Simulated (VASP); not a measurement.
Here is a VASP 6.6.1 calculation.

File INCAR:

```
PREC = Accurate ; ENCUT = 520
EDIFF = 1E-6 ; ISMEAR = 0
SIGMA = 0.2 ; LREAL = False
LASPH = True ; NELM = 150
ALGO = Normal ; ISIF = 2
LWAVE = False ; LCHARG = False
ISPIN = 2 ; MAGMOM = 4 0
LORBIT = 11 ; LMAXMIX = 4
GGA = PE ; NBANDS = 20
```

File KPOINTS:

```
regular mesh
0
Gamma
  7 7 7
```

Contents of POSCAR:

```
MnAs
1.0
    1.8231283769      1.0525836592      2.9832664082
   -1.8231283769      1.0525836592      2.9832664082
    0.0000000000     -2.1051673183      2.9832664082
Mn As
1 1
Direct
    0.5000000000      0.5000000000      0.5000000000
    0.0000000000      0.0000000000      0.0000000000
```

Potentials or basis: VASP PAW PBE potentials, release 64 (Mn_pv, As).

Launch:

```bash
$ cat potpaw_PBE.64/Mn_pv/POTCAR potpaw_PBE.64/As/POTCAR > POTCAR
$ mpirun -np 1 vasp_std > vasp.out
```

Question: Estimate the net moment.

Answer: 3.66 μB per cell.

Question: Estimate the site moments.

Answer: Mn +3.62; As -0.10 μB.

Question: What does it give for the pressure?

Answer: 0.3 GPa.

Stress tensor (GPa, compression positive):
```
0.32 0.00 0.00
0.00 0.32 0.00
0.00 0.00 0.19
```

Caveat: a cell with one magnetic atom can't hold antiferromagnetic order, which such compounds often take.

Cost: the PBE single point behind this (2 atoms in its input) needed 55 s on one MPI rank of Intel Xeon Platinum 8259CL (Skylake/Cascade Lake). The host was shared, so the time is rough.
